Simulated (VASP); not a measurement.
Here is a VASP 6.6.1 calculation.

File POSCAR:

```
Sn
1.0
    0.0000000000      3.2333428000      3.2333428000
    3.2333428000      0.0000000000      3.2333428000
    3.2333428000      3.2333428000      0.0000000000
Sn
2
Direct
    0.0000000000      0.0000000000      0.0000000000
    0.2500000000      0.2500000000      0.2500000000
```

File INCAR.step1:

```
SYSTEM = Sn
PREC     = Accurate       ! precision mode
ENCUT    = 550            ! plane-wave cutoff, eV
ISMEAR   = 1              ! smearing method
SIGMA    = 0.05           ! smearing width, eV
LREAL    = .FALSE.        ! projectors in reciprocal space
LASPH    = .TRUE.         ! aspherical terms in the spheres
NELM     = 120            ! most SCF steps
GGA      = PE             ! functional
ALGO     = Normal         ! electronic algorithm
EDIFF    = 1E-5           ! SCF threshold, eV
LWAVE    = .TRUE.         ! write WAVECAR
LCHARG   = .FALSE.        ! write CHGCAR
GGA_COMPAT= .FALSE.      
IBRION   = 2              ! ionic algorithm
ISIF     = 3              ! what is computed and relaxed
EDIFFG   = -0.005         ! ionic threshold
NELMIN   = 4            
NSW      = 100            ! ionic steps
```

File INCAR.step2:

```
SYSTEM = Sn
PREC     = Accurate       ! precision mode
ENCUT    = 550            ! plane-wave cutoff, eV
EDIFF    = 1E-7           ! SCF threshold, eV
ISMEAR   = 1              ! smearing method
SIGMA    = 0.05           ! smearing width, eV
LREAL    = .FALSE.        ! projectors in reciprocal space
LASPH    = .TRUE.         ! aspherical terms in the spheres
NELM     = 120            ! most SCF steps
ALGO     = Normal         ! electronic algorithm
ISIF     = 3              ! what is computed and relaxed
LWAVE    = .FALSE.        ! write WAVECAR
LCHARG   = .FALSE.        ! write CHGCAR
METAGGA  = R2SCAN         ! meta-GGA
LMIXTAU  = .TRUE.       
IBRION   = 2              ! ionic algorithm
NSW      = 60             ! ionic steps
EDIFFG   = -0.03          ! ionic threshold
ISTART   = 1            
GGA_COMPAT= .FALSE.      
NELMIN   = 4
```

The input KPOINTS:

```
regular mesh
0
G
  6 6 6
  0 0 0
```

Potentials or basis: VASP PAW PBE potentials, release 64 (Sn_d).

The run is started by

```console
$ cat potpaw_PBE.64/Sn_d/POTCAR > POTCAR
$ cp INCAR.step1 INCAR
$ mpirun -np 1 vasp_std > vasp.out
$ cp INCAR.step2 INCAR
$ mpirun -np 1 vasp_std > vasp.out
```

**Question.** Predict the relaxed cell.

**Answer.** a = 4.643 Å, b = 4.643 Å, c = 4.643 Å, α = 60.00°, β = 60.00°, γ = 60.00°.

**Question.** Estimate the space group after relaxing (to 0.1 Å).

**Answer.** Fd-3m (No. 227).

**Question.** Estimate the relaxed volume.

**Answer.** 35.39 Å³/atom.

**Question.** What does it give for the band gap on the k mesh?

**Answer.** Zero (filled and empty bands touch).

Step by step:
```tsv
step	energy change (eV)	largest force (eV/Å)	pressure (GPa)	volume (Å³)
1	0.0000	0.0000	2.24	67.61
2	-0.0169	0.0000	-0.86	72.34
3	-0.0212	0.0000	0.00	70.79
```

Caveat: the PAW data sets were made with another functional, which shifts forces and pressure a little; spin-orbit coupling is left out, which moves the levels of the heavy elements. Zero-point motion and thermal expansion aren't in these numbers.

Run time: the r2SCAN cell relaxation behind this (2 atoms in its input) took 6.2 min of wall time on one MPI rank of Intel Xeon 8481C. The host was shared with other jobs.
